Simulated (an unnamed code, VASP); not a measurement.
## Two plane-wave programs on WS2

POSCAR

```
WS2
1.0
    3.1485079199      0.0000000000      0.0000000000
   -1.5742539599      2.7266878426      0.0000000000
    0.0000000000      0.0000000000     30.8325707176
W S
1 2
Direct
    0.3333333333      0.6666666667      0.2918991116
    0.6666666667      0.3333333333      0.3428284563
    0.6666666667      0.3333333333      0.2409697669
```

Contents of INCAR.step1:

```
SYSTEM = WS2
  PREC = Accurate
  ENCUT = 520
  ISMEAR = 0
  SIGMA = 0.01
  LREAL = .FALSE.
  LASPH = .TRUE.
  NELM = 150
  MAGMOM = 0 0 0 0 0 0 0 0 0
  LSORBIT = .TRUE.
  GGA_COMPAT = .FALSE.
  LMAXMIX = 4
  LDIPOL = .TRUE.
  IDIPOL = 3
  DIPOL = 0.5 0.5 0.292
  NBANDS = 39
  GGA = PE
  ALGO = Normal
  EDIFF = 1E-4
  LWAVE = .TRUE.
  LCHARG = .FALSE.
```

File INCAR.step2:

```
SYSTEM = WS2
  PREC = Accurate
  ENCUT = 520
  EDIFF = 1E-6
  ISMEAR = 0
  SIGMA = 0.01
  LREAL = .FALSE.
  LASPH = .TRUE.
  NELM = 150
  ALGO = Normal
  ISIF = 2
  LWAVE = .FALSE.
  LCHARG = .FALSE.
  MAGMOM = 0 0 0 0 0 0 0 0 0
  LORBIT = 11
  LSORBIT = .TRUE.
  GGA_COMPAT = .FALSE.
  LORBMOM = .TRUE.
  LMAXMIX = 4
  LDIPOL = .TRUE.
  IDIPOL = 3
  DIPOL = 0.5 0.5 0.292
  METAGGA = R2SCAN
  LMIXTAU = .TRUE.
  NBANDS = 39
  ISTART = 1
```

KPOINTS

```
Automatic mesh
0
G
  12 12 1
  0 0 0
```

Input for the unnamed code:

```yaml
crystal:
  lattice:
    - [3.1485079199, 0.0, 0.0]
    - [-1.5742539599, 2.7266878426, 0.0]
    - [0.0, 0.0, 30.8325707176]
  atoms:
    - { symbol: W, position: [0.3333333333, 0.6666666667, 0.2918991116] }
    - { symbol: S, position: [0.6666666667, 0.3333333333, 0.3428284563] }
    - { symbol: S, position: [0.6666666667, 0.3333333333, 0.2409697669] }
  periodic: [true, true, false]
kpoints:
  mp_grid: { grid: [12, 12, 1] }
  band_path:
    path: [[0.0, 0.0, 0.0], [0.5, 0.0, 0.0], [0.3333333333, 0.3333333333, 0.0]]
    npoints: 1
hamiltonian:
  xc: r2scan
scf:
  occupations: { method: fixed }
  n_extra_bands: 8
magnetization:
  noncollinear: true
  spin_orbit: true
output:
  forces: true
  stress: true
  eigenvalues: true
```

Change from the starting cell: hydrostatic strain -1.0%.

Alike in both runs: task single point; functional r2SCAN; k mesh 12 × 12 × 1; non-collinear spin, spin-orbit coupling.

```csv
,VASP,unnamed code
version,VASP 6.6.1,unnamed code
potentials or method,"VASP PAW PBE potentials, release 64 (W_sv, S)","plane waves, PAW"
plane-wave cutoff (eV),520,500
occupations,"gaussian, width 0.01 eV",fixed
valence electrons in the cell,26,26
```

The unnamed code gave:

- rms of the force components (eV/Å): 0.002
- net moment per atom (μB): 0.00

**Question.** What did VASP give for the same quantities?

**Answer.** rms of the force components (eV/Å): 0.023; net moment per atom (μB): 0.00.

VASP's potentials were made for PBE, not for r2SCAN. Atom by atom the forces differ by 0.025 eV/Å (rms over components).

Run times:

|  | unnamed code | VASP |
| --- | --- | --- |
| wall time | 7 s | not given |
| run on | 2 threads | 1 core |
| processor | AMD EPYC 7R13 (Zen 3) | Intel Xeon Platinum 8488C (Sapphire Rapids) |
| GPUs | 1 NVIDIA H100 GPU | none |
| launch command | not recorded | `mpirun -np 1 vasp_ncl > vasp.out` |

Each time is that of a single run on a shared host, so it is rough. A run may also have computed things that aren't shown. The unnamed code was a development build.
